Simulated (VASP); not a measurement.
# Mg7Te (P6/mmm) in VASP: a series of runs

Runs on Mg7Te. Level: PBE. Tasks: single point.

All numbers are computed with VASP 6.6.1; they aren't measurements. Logs are shortened: lines on timing, memory, paths and dates and some standing lists are left out, and cuts for length are marked.

## 1. The cell of the first run

Symmetry: P6/mmm, No. 191, hexagonal system. The conventional cell has a = 9.039 Å, b = 9.039 Å, c = 5.526 Å, α = 90.00°, β = 90.00°, γ = 120.00°. Within 3.9 Å of Mg (site symmetry m2m) lie 4 Mg at 2.98 to 3.03 Å. Mg (site symmetry 6/mmm) has 2 Te at 2.76 Å and 6 Mg at 3.03 Å within 3.6 Å. Within 3.6 Å of Te (site symmetry 6/mmm) lie 2 Mg at 2.76 Å.

The cell was generated, and may not be a known phase.

## 2. Single point, PBE

INCAR

```
  PREC = Accurate
  ENCUT = 600
  EDIFF = 1E-6
  ISMEAR = 0
  SIGMA = 0.2
  LREAL = F
  LASPH = T
  NELM = 120
  ALGO = Normal
  ISIF = 2
  LWAVE = F
  LCHARG = F
  GGA = PE
  NBANDS = 20
  GGA_COMPAT = F
```

KPOINTS

```
regular mesh
0
Gamma
  3 3 4
```

POSCAR

```
Mg7Te
1.0
    9.0390014353      0.0000000000      0.0000000000
   -4.5195007177      7.8280048678      0.0000000000
    0.0000000000      0.0000000000      5.5256537895
Mg Te
7 1
Direct
    0.3351943623      0.0000000000      0.5000000000
    0.0000000000      0.3351943623      0.5000000000
    0.6648056377      0.6648056377      0.5000000000
    0.6648056377      0.0000000000      0.5000000000
    0.0000000000      0.6648056377      0.5000000000
    0.3351943623      0.3351943623      0.5000000000
    0.0000000000      0.0000000000      0.5000000000
    0.0000000000      0.0000000000      0.0000000000
```

Potentials or basis: VASP PAW PBE potentials, release 64 (Mg, Te).

On the command line:

```bash
> cat potpaw_PBE.64/Mg/POTCAR potpaw_PBE.64/Te/POTCAR > POTCAR
> mpirun -np 1 vasp_std > vasp.out
```

OUTCAR:

```text
PREC = Accurate
   ENCUT = 600
   EDIFF = 1E-6
   ISMEAR = 0
   LREAL = F
   LASPH = T
   NELM = 120
   ISIF = 2
   GGA = PE

 ion  position               nearest neighbor table
   1  0.335  0.000  0.500-   4 2.98   5 3.03   7 3.03   6 3.03
   2  0.000  0.335  0.500-   5 2.98   4 3.03   6 3.03   7 3.03
   3  0.665  0.665  0.500-   6 2.98   7 3.03   5 3.03   4 3.03
   4  0.665  0.000  0.500-   1 2.98   2 3.03   7 3.03   3 3.03
   5  0.000  0.665  0.500-   2 2.98   1 3.03   3 3.03   7 3.03
   6  0.335  0.335  0.500-   3 2.98   7 3.03   2 3.03   1 3.03
   7  0.000  0.000  0.500-   8 2.76   8 2.76   3 3.03   6 3.03   4 3.03   1 3.03   5 3.03   2 3.03

   8  0.000  0.000  0.000-   7 2.76   7 2.76

  LATTYP: Found a hexagonal cell.
 ALAT       =     9.0390014353
 C/A-ratio  =     0.6113124142

  Lattice vectors:

 A1 = (   9.0390014353,   0.0000000000,   0.0000000000)
 A2 = (  -4.5195007177,   7.8280048678,   0.0000000000)
 A3 = (   0.0000000000,   0.0000000000,   5.5256537895)

Analysis of symmetry for initial positions (statically):
=====================================================================
 Subroutine PRICEL returns:
 Original cell was already a primitive cell.

 Routine SETGRP: Setting up the symmetry group for a
 hexagonal supercell.

 Subroutine GETGRP returns: Found 24 space group operations
 (whereof 24 operations were pure point group operations)
 out of a pool of 24 trial point group operations.

The static configuration has the point symmetry D_6h.

Analysis of symmetry for dynamics (positions and initial velocities):
=====================================================================
 Subroutine PRICEL returns:
 Original cell was already a primitive cell.

 Routine SETGRP: Setting up the symmetry group for a
 hexagonal supercell.

 Subroutine GETGRP returns: Found 24 space group operations
 (whereof 24 operations were pure point group operations)
 out of a pool of 24 trial point group operations.

The dynamic configuration has the point symmetry D_6h.

 Subroutine INISYM returns: Found 24 space group operations
 (whereof 24 operations are pure point group operations),
 and found     1 'primitive' translations

----------------------------------------------------------------------------------------

                                     Primitive cell

  volume of cell :     390.9806

  direct lattice vectors                    reciprocal lattice vectors
     9.039001435  0.000000000  0.000000000     0.110631689  0.063873236  0.000000000
    -4.519500718  7.828004868  0.000000000     0.000000000  0.127746471  0.000000000
     0.000000000  0.000000000  5.525653789     0.000000000  0.000000000  0.180974060

  length of vectors
     9.039001435  9.039001435  5.525653789     0.127746471  0.127746471  0.180974060

  position of ions in fractional coordinates (direct lattice)
     0.335194362  0.000000000  0.500000000
     0.000000000  0.335194362  0.500000000
     0.664805638  0.664805638  0.500000000
     0.664805638  0.000000000  0.500000000
     0.000000000  0.664805638  0.500000000
     0.335194362  0.335194362  0.500000000
     0.000000000  0.000000000  0.500000000
     0.000000000  0.000000000  0.000000000

  ion indices of the primitive-cell ions
   primitive index   ion index
                 1           1
                 2           2
                 3           3
                 4           4
                 5           5
                 6           6
                 7           7
                 8           8

----------------------------------------------------------------------------------------

 KPOINTS: regular mesh

Automatic generation of k-mesh.
 Grid dimensions read from file:
 generate k-points for:    3    3    4

 Generating k-lattice:

  Cartesian coordinates                     Fractional coordinates (reciprocal lattice)
     0.036877230  0.021291079  0.000000000     0.333333333  0.000000000  0.000000000
     0.000000000  0.042582157  0.000000000     0.000000000  0.333333333  0.000000000
     0.000000000  0.000000000  0.045243515     0.000000000  0.000000000  0.250000000

  Length of vectors
     0.042582157  0.042582157  0.045243515

  Shift w.r.t. Gamma in fractional coordinates (k-lattice)
     0.000000000  0.000000000  0.000000000

 Subroutine IBZKPT returns following result:
 ===========================================

 Found      9 irreducible k-points:

 Following reciprocal coordinates:
            Coordinates               Weight
  0.000000  0.000000  0.000000      1.000000
  0.333333  0.000000  0.000000      6.000000
  0.333333  0.333333  0.000000      2.000000
  0.000000  0.000000  0.250000      2.000000
  0.333333  0.000000  0.250000     12.000000
  0.333333  0.333333  0.250000      4.000000
  0.000000  0.000000  0.500000      1.000000
  0.333333  0.000000  0.500000      6.000000
  0.333333  0.333333  0.500000      2.000000
   k-points           NKPTS =      9   k-points in BZ     NKDIM =      9   number of bands    NBANDS=     20
   number of dos      NEDOS =    301   number of ions     NIONS =      8
   total plane-waves  NPLWV = 248832
   dimension x,y,z NGX =    72 NGY =   72 NGZ =   48
   dimension x,y,z NGXF=   144 NGYF=  144 NGZF=   96
   ions per type =               7   1
   NGX,Y,Z   is equivalent  to a cutoff of  13.24, 13.24, 14.44 a.u.
   NGXF,Y,Z  is equivalent  to a cutoff of  26.48, 26.48, 28.88 a.u.
 SYSTEM =  unknown system
   PREC   = accura    normal or accurate (medium, high low for compatibility)
   ISTART =      0    job   : 0-new  1-cont  2-samecut
   ICHARG =      2    charge: 1-file 2-atom 10-const
   ISPIN  =      1    spin polarized calculation?
   LNONCOLLINEAR =      F non collinear calculations
   LSORBIT =      F    spin-orbit coupling
   LASPH  =      T    aspherical Exc in radial PAW
   ENCUT  =  600.0 eV  44.10 Ry    6.64 a.u.  18.05 18.05 11.04*2*pi/ulx,y,z
   NELM   =    120;   NELMIN=  2; NELMDL= -5     # of ELM steps
   EDIFF  = 0.1E-05   stopping-criterion for ELM
   LREAL  =      F    real-space projection
[... 7 lines left out ...]
   TEBEG  =    0.0;   TEEND  =   0.0 temperature during run
   PSTRESS=    0.0 pullay stress
   NELECT =      20.0000    total number of electrons
   NUPDOWN=      -1.0000    fix difference up-down
   EMIN   =  10.00;   EMAX   =-10.00  energy-range for DOS
   EFERMI =   0.00;   METHOD = LEGACY
   ISMEAR =     0;   SIGMA  =   0.20  broadening in eV -4-tet -1-fermi 0-gaus
   EFERMI_NEDOS =   21; number of points for ismear=-14 and -15
   IALGO  =     38    algorithm
   IMIX   =      4    mixing-type and parameters
     AMIX     =   0.40;   BMIX     =  1.00
     AMIX_MAG =   1.60;   BMIX_MAG =  1.00
  volume/ion in A,a.u.               =      48.87       329.81
  Fermi-wavevector in a.u.,A,eV,Ry     =   0.607715  1.148414  5.024865  0.369317
  Thomas-Fermi vector in A             =   1.662278
   LORBIT       =      0    0 simple, 1 ext, 2 COOP (PROOUT), +10 PAW based schemes
   GGA     = PE    functional components
   LHFCALC =     F    Hartree Fock is set to
   AEXX    =    0.0000 exact exchange contribution
   IVDW    =     0    specifies the selected vdW correction
   LEPSILON=     F    determine dielectric tensor
   LRPA    =     F    only Hartree local field effects (RPA)
 non-spin polarized calculation
 Gauss-broadening in eV      SIGMA  =   0.20
  energy-cutoff  :      600.00
  volume of cell :      390.98
 maximum number of plane-waves:     13090
   NGX = 37   NGY = 37   NGZ = 23

 number of electron      20.0000000 magnetization

 Free energy of the ion-electron system (eV)
  ---------------------------------------------------
  ext. energy  EPLUGINS =         0.00000000
  ---------------------------------------------------
  free energy    TOTEN  =        -9.39191994 eV

  energy without entropy =       -9.31729601  energy(sigma->0) =       -9.35460798

 E-fermi :   0.1114     XC(G=0):  -5.9450

 val. band max:       -0.0878283697   @ k =   0.3333   0.0000   0.0000
 cond. band min:       0.2544327400   @ k =   0.3333   0.0000   0.5000
 fundamental gap:      0.3422611096
 Fermi energy:         0.1114410738

 k-point     1 :       0.0000    0.0000    0.0000
  band No.  band energies     occupation
      1     -10.4638      2.00000
      2      -4.2450      2.00000
      3      -3.2603      2.00000
      4      -3.2603      2.00000
      5      -2.8765      2.00000
      6      -2.2017      2.00000
[... 12 lines left out ...]
     19       3.0372      0.00000
     20       3.0392      0.00000

 k-point     2 :       0.3333    0.0000    0.0000
  band No.  band energies     occupation
      1     -10.4633      2.00000
      2      -4.0848      2.00000
      3      -3.6103      2.00000
      4      -3.4300      2.00000
      5      -2.8728      2.00000
      6      -2.1673      2.00000
[... 12 lines left out ...]
     19       3.0615      0.00000
     20       3.5439      0.00000

 k-point     3 :       0.3333    0.3333    0.0000
  band No.  band energies     occupation
      1     -10.4631      2.00000
      2      -3.8048      2.00000
      3      -3.8048      2.00000
      4      -3.6988      2.00000
      5      -2.8710      2.00000
      6      -1.7842      2.00000
[... 12 lines left out ...]
     19       2.6584      0.00000
     20       3.9556      0.00000

 k-point     4 :       0.0000    0.0000    0.2500
  band No.  band energies     occupation
      1     -10.4055      2.00000
      2      -4.7789      2.00000
      3      -3.0083      2.00000
      4      -3.0083      2.00000
      5      -2.8899      2.00000
      6      -2.0890      2.00000
[... 84 lines left out ...]
 k-point     8 :       0.3333    0.0000    0.5000
  band No.  band energies     occupation
      1     -10.3435      2.00000
      2      -5.1209      2.00000
      3      -3.3793      2.00000
      4      -2.8171      2.00000
      5      -2.3841      2.00000
      6      -1.8957      2.00000
[... 12 lines left out ...]
     19       3.1044      0.00000
     20       3.1533      0.00000

 k-point     9 :       0.3333    0.3333    0.5000
  band No.  band energies     occupation
      1     -10.3435      2.00000
      2      -5.0760      2.00000
      3      -3.3409      2.00000
      4      -3.3409      2.00000
      5      -1.8907      2.00000
      6      -1.8907      2.00000
[... 12 lines left out ...]
     19       2.9273      0.00000
     20       2.9427      0.00000

------------------------ aborting loop because EDIFF is reached ----------------------------------------

  FORCE on cell =-STRESS in cart. coord.  units (eV):
  Direction    XX          YY          ZZ          XY          YZ          ZX
  --------------------------------------------------------------------------------------
  -------------------------------------------------------------------------------------
  Total        0.1689626      0.1689626      0.2918955     -0.0000000      0.0000000      0.0000000
  in kB        0.6923825      0.6923825      1.1961422     -0.0000000      0.0000000      0.0000000
  external PRESSURE =       0.8603024 kB  Pullay stress =       0.0000000 kB

 VOLUME and BASIS-vectors are now :
 -----------------------------------------------------------------------------
  energy-cutoff  :      600.00
  volume of cell :      390.98
      direct lattice vectors                 reciprocal lattice vectors
     9.039001435  0.000000000  0.000000000     0.110631689  0.063873236  0.000000000
    -4.519500718  7.828004868  0.000000000     0.000000000  0.127746471  0.000000000
     0.000000000  0.000000000  5.525653789     0.000000000  0.000000000  0.180974060

 POSITION                                       TOTAL-FORCE (eV/Angst)
 -----------------------------------------------------------------------------------
      3.02982      0.00000      2.76283        -0.000724      0.000000      0.000000
     -1.51491      2.62390      2.76283         0.000362     -0.000627      0.000000
      3.00459      5.20410      2.76283         0.000362      0.000627     -0.000000
      6.00918      0.00000      2.76283         0.000724     -0.000000     -0.000000
     -3.00459      5.20410      2.76283        -0.000362      0.000627      0.000000
      1.51491      2.62390      2.76283        -0.000362     -0.000627     -0.000000
      0.00000      0.00000      2.76283        -0.000000      0.000000     -0.000000
      0.00000      0.00000      0.00000        -0.000000      0.000000     -0.000000
 -----------------------------------------------------------------------------------
    total drift:                                0.000000     -0.000000     -0.000000

  FREE ENERGIE OF THE ION-ELECTRON SYSTEM (eV)
  ---------------------------------------------------
  free  energy   TOTEN  =        -9.3919199393 eV

  energy  without entropy=       -9.3172960114  energy(sigma->0) =       -9.35460798
```

Run time: 2.7 min. Hardware: 1 thread of Intel Xeon 8481C, shared host; peak memory 0.57 GiB.

What came out:

```
Free energy            : -9.3919 eV
Pressure               : 0.1 GPa
Band gap on the k mesh : zero (bands 10 and 11 overlap by 0.57 eV)
```

Levels at points of the mesh, in eV from the Fermi level:
```csv
k point,band 8,band 9,band 10,band 11,band 12,band 13
"(0.00, 0.00, 0.00)",-1.61,-0.54,-0.41,-0.41,1.48,1.48
"(0.00, 0.00, 0.50)",-1.94,-1.94,-0.29,-0.22,0.71,1.33
```

Caveat: semilocal functionals underestimate gaps, and a narrow one can read as zero; spin-orbit coupling is left out, which moves the levels of the heavy elements.

## 3. Single point, PBE

This run uses another cell than the first one, of 41.81 Å³/atom.

INCAR

```
SYSTEM = Mg7Te
PREC     = Accurate       ! precision mode
ENCUT    = 600            ! plane-wave cutoff, eV
EDIFF    = 1E-6           ! SCF threshold, eV
ISMEAR   = 0              ! smearing method
SIGMA    = 0.2            ! smearing width, eV
LREAL    = .FALSE.        ! projectors in reciprocal space
LASPH    = .TRUE.         ! aspherical terms in the spheres
NELM     = 120            ! most SCF steps
ALGO     = Normal         ! electronic algorithm
ISIF     = 2              ! what is computed and relaxed
LWAVE    = .FALSE.        ! write WAVECAR
LCHARG   = .TRUE.         ! write CHGCAR
GGA      = PE             ! functional
LELF     = .TRUE.         ! ELF
LVHAR    = .TRUE.       
NBANDS   = 20             ! bands
GGA_COMPAT= .FALSE.
```

KPOINTS

```
Automatic mesh
0
G
  3 3 4
  0 0 0
```

POSCAR

```
Mg7Te
1.0
    8.2636546860     -0.0000000039      0.0000000000
   -4.1318273397      7.1565348881      0.0000000000
    0.0000000000      0.0000000000      5.6553664204
Mg Te
7 1
Direct
    0.7894864220      0.2105135780      0.5000000000
    0.7894864220      0.5789728441      0.5000000000
    0.4210271559      0.2105135780      0.5000000000
    0.2105135780      0.7894864220      0.5000000000
    0.2105135780      0.4210271559      0.5000000000
    0.5789728441      0.7894864220      0.5000000000
    0.0000000000      0.0000000000      0.5000000000
    0.0000000000      0.0000000000      0.0000000000
```

Potentials or basis: VASP PAW PBE potentials, release 64 (Mg, Te).

On the command line:

```bash
> cat potpaw_PBE.64/Mg/POTCAR potpaw_PBE.64/Te/POTCAR > POTCAR
> mpirun -np 1 vasp_std > vasp.out
```

It took 2 min on 1 thread of Intel Xeon (Emerald Rapids), shared host; peak memory 0.54 GiB.

It converged, with:

```
Free energy            : -10.5024 eV
Pressure               : 0.0 GPa
Largest force          : 0.027 eV/Å
Band gap on the k mesh : zero (bands 10 and 11 overlap by 0.98 eV)
```

Forces in eV/Å, atoms in the order of the input:
```
Mg  -0.023  0.013  0.000
Mg   0.000 -0.027  0.000
Mg   0.023  0.013  0.000
Mg   0.023 -0.013  0.000
Mg   0.000  0.027  0.000
Mg  -0.023 -0.013  0.000
Mg   0.000  0.000  0.000
Te   0.000  0.000  0.000
```

Stress tensor (GPa, compression positive):
```
 0.13  0.00  0.00
 0.00  0.13  0.00
 0.00  0.00 -0.41
```

Levels at points of the mesh, in eV from the Fermi level:
```tsv
k point	band 8	band 9	band 10	band 11	band 12	band 13
(0.00, 0.00, 0.00)	-1.84	-1.75	-0.08	-0.08	1.20	2.64
(0.00, 0.00, 0.50)	-1.72	-1.65	-1.65	-0.43	0.67	1.75
```

Caveat: spin-orbit coupling is left out, which moves the levels of the heavy elements.

## 4. Single point, PBE

This run uses another cell than the first one, of 50.36 Å³/atom.

INCAR

```
SYSTEM = Mg7Te
ALGO = Normal ; EDIFF = 1E-6
ENCUT = 600 ; GGA = PE
GGA_COMPAT = .FALSE. ; ISIF = 2
ISMEAR = 0 ; LASPH = .TRUE.
LCHARG = .FALSE. ; LREAL = .FALSE.
LWAVE = .FALSE. ; NBANDS = 20
NELM = 120 ; PREC = Accurate
SIGMA = 0.2
```

KPOINTS

```
k-points
0
G
  3 3 3
  0 0 0
```

POSCAR

```
Mg7Te
1.0
    9.1839622548      0.0000000000      0.0000000000
   -4.5919811274      7.9535446200      0.0000000000
    0.0000000000      0.0000000000      5.5157607516
Mg Te
7 1
Direct
    0.3389276645      0.0000000000      0.5000000000
    0.0000000000      0.3389276645      0.5000000000
    0.6610723355      0.6610723355      0.5000000000
    0.6610723355      0.0000000000      0.5000000000
    0.0000000000      0.6610723355      0.5000000000
    0.3389276645      0.3389276645      0.5000000000
    0.0000000000      0.0000000000      0.0000000000
    0.0000000000      0.0000000000      0.5000000000
```

On the command line:

```bash
> cat potpaw_PBE.64/Mg/POTCAR potpaw_PBE.64/Te/POTCAR > POTCAR
> mpirun -np 1 vasp_std > vasp.out
```

Wall time 4.3 min (1 thread of Intel Xeon (Emerald Rapids), shared host); peak memory 0.63 GiB.

It converged, with:

```
Free energy            : -8.3518 eV
Pressure               : 0.2 GPa
Largest force          : 0.004 eV/Å
Band gap on the k mesh : zero (bands 10 and 11 overlap by 0.39 eV)
```

Forces in eV/Å, atoms in the order of the input:
```
Mg   0.004  0.000  0.000
Mg  -0.002  0.003  0.000
Mg  -0.002 -0.003  0.000
Mg  -0.004  0.000  0.000
Mg   0.002 -0.003  0.000
Mg   0.002  0.003  0.000
Mg   0.000  0.000  0.000
Te   0.000  0.000  0.000
```

Stress tensor (GPa, compression positive):
```
0.26 0.00 0.00
0.00 0.26 0.00
0.00 0.00 0.03
```

Levels at points of the mesh, in eV from the Fermi level:
```
           k point  band 8  band 9  band 10  band 11  band 12  band 13
(0.00, 0.00, 0.00)   -0.93   -0.24     0.20     0.20     1.36     1.45
```

Caveat: the k points lie up to 0.38 Å⁻¹ apart; semilocal functionals underestimate gaps, and a narrow one can read as zero; spin-orbit coupling is left out, which moves the levels of the heavy elements.

## 5. Summary

```tsv
cell	k mesh	gap on the mesh (eV)	pressure (GPa)
a = 9.039, b = 9.039, c = 5.526 Å, angles 90.0, 90.0, 120.0°, 8 atoms, atomic positions A	3 × 3 × 4	none	0.1
a = 8.264, b = 8.264, c = 5.655 Å, angles 90.0, 90.0, 120.0°, 8 atoms, atomic positions B	3 × 3 × 4	none	0.0
a = 9.184, b = 9.184, c = 5.516 Å, angles 90.0, 90.0, 120.0°, 8 atoms, atomic positions C	3 × 3 × 3	none	0.2
```

Alike in all rows: task single point; level PBE; potentials or basis VASP PAW PBE potentials, release 64 (Mg, Te); no spin polarisation; cutoff (eV) 600; smearing gaussian 0.2 eV.

Caveats: some runs use coarse meshes; spin-orbit coupling is left out, which moves the levels of the heavy elements; semilocal functionals underestimate gaps, and a narrow one can read as zero (at least some runs).

Total energies depend on the potentials used, so only differences within one code and one set of settings carry meaning.

The gap in the log of VASP goes by the Fermi energy; the results here count the filled bands.